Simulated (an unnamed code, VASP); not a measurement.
MgSe: VASP beside the unnamed code

Contents of POSCAR:

```
MgSe
1.0
    0.0000000000      2.9735414862      2.8545998268
    2.9735414862      0.0000000000      2.8545998268
    2.9735414862      2.9735414862      0.0000000000
Mg Se
1 1
Direct
    0.0000000000      0.0000000000      0.0000000000
    0.2500000000      0.2500000000      0.2500000000
```

Contents of INCAR.step1:

```
SYSTEM = MgSe
PREC     = Accurate       ! precision mode
ENCUT    = 660            ! plane-wave cutoff, eV
ISMEAR   = 0              ! smearing method
SIGMA    = 0.01           ! smearing width, eV
LREAL    = .False.        ! projectors in reciprocal space
LASPH    = .True.         ! aspherical terms in the spheres
NELM     = 120            ! most SCF steps
NBANDS   = 11             ! bands
GGA      = PE             ! functional
ALGO     = Normal         ! electronic algorithm
EDIFF    = 1E-5           ! SCF threshold, eV
LWAVE    = .True.         ! write WAVECAR
LCHARG   = .False.        ! write CHGCAR
GGA_COMPAT= .False.
```

The input INCAR.step2:

```
SYSTEM = MgSe
PREC     = Accurate       ! precision mode
ENCUT    = 660            ! plane-wave cutoff, eV
EDIFF    = 1E-6           ! SCF threshold, eV
ISMEAR   = 0              ! smearing method
SIGMA    = 0.01           ! smearing width, eV
LREAL    = .False.        ! projectors in reciprocal space
LASPH    = .True.         ! aspherical terms in the spheres
NELM     = 120            ! most SCF steps
ALGO     = Normal         ! electronic algorithm
ISIF     = 2              ! what is computed and relaxed
LWAVE    = .False.        ! write WAVECAR
LCHARG   = .False.        ! write CHGCAR
METAGGA  = R2SCAN         ! meta-GGA
LMIXTAU  = .True.       
NBANDS   = 11             ! bands
ISTART   = 1            
GGA_COMPAT= .False.
```

File KPOINTS:

```
regular mesh
0
Gamma
  8 8 8
  0 0 0
```

Input for the unnamed code:

```yaml
crystal:
  lattice:
    - [0.0, 2.9735414862, 2.8545998268]
    - [2.9735414862, 0.0, 2.8545998268]
    - [2.9735414862, 2.9735414862, 0.0]
  atoms:
    - { symbol: Mg, position: [0.0, 0.0, 0.0] }
    - { symbol: Se, position: [0.25, 0.25, 0.25] }
kpoints:
  mp_grid: { grid: [8, 8, 8] }
  band_path:
    path:
      - [0.0, 0.0, 0.0]
      - [-0.5, -0.5, 0.0]
      - [-0.375, -0.375, 0.25]
      - [-0.375, 0.0, 0.375]
      - [0.0, 0.0, 0.5]
      - [-0.5, -0.25, 0.25]
    npoints: 1
hamiltonian:
  xc: r2scan
scf:
  occupations: { method: fixed }
  n_extra_bands: 4
output:
  forces: true
  stress: true
  eigenvalues: true
```

Change from the starting cell: uniaxial_z strain -4.0%.

Alike in both runs: task single point; functional r2SCAN; k mesh 8 × 8 × 8; no spin polarisation.

```csv
,VASP,unnamed code
version,VASP 6.6.1,unnamed code
potentials or method,"VASP PAW PBE potentials, release 64 (Mg, Se)","plane waves, PAW"
plane-wave cutoff (eV),660,500
occupations,"gaussian, width 0.01 eV",fixed
valence electrons in the cell,8,26
```

```csv
,VASP,unnamed code,unnamed code less VASP
gap on the k mesh at the Fermi level (eV),3.43,3.45,+0.015
pressure (GPa),1.9,2.2,+0.21
"traceless stress, the component that is largest in VASP (GPa)",0.42,0.41,-0.010
```

VASP's potentials were made for PBE, not for r2SCAN. VASP's potentials hold 8 valence electrons a cell and the unnamed code's 26, so a difference there can come from the potentials and not from the codes.

Run times:

- unnamed code: 4.2 s of wall time on 2 threads of an AMD EPYC 7R13 (Zen 3), started by `dft run input.yaml --threads 2 --pin off --max-ram 29491MiB --backend cpu --events-out ev --progress --plain --runs-dir out`.

Each time is that of a single run on a shared host, so it is rough. A time includes anything else that the run computed. The unnamed code was a development build. These times show the scale of the cost.
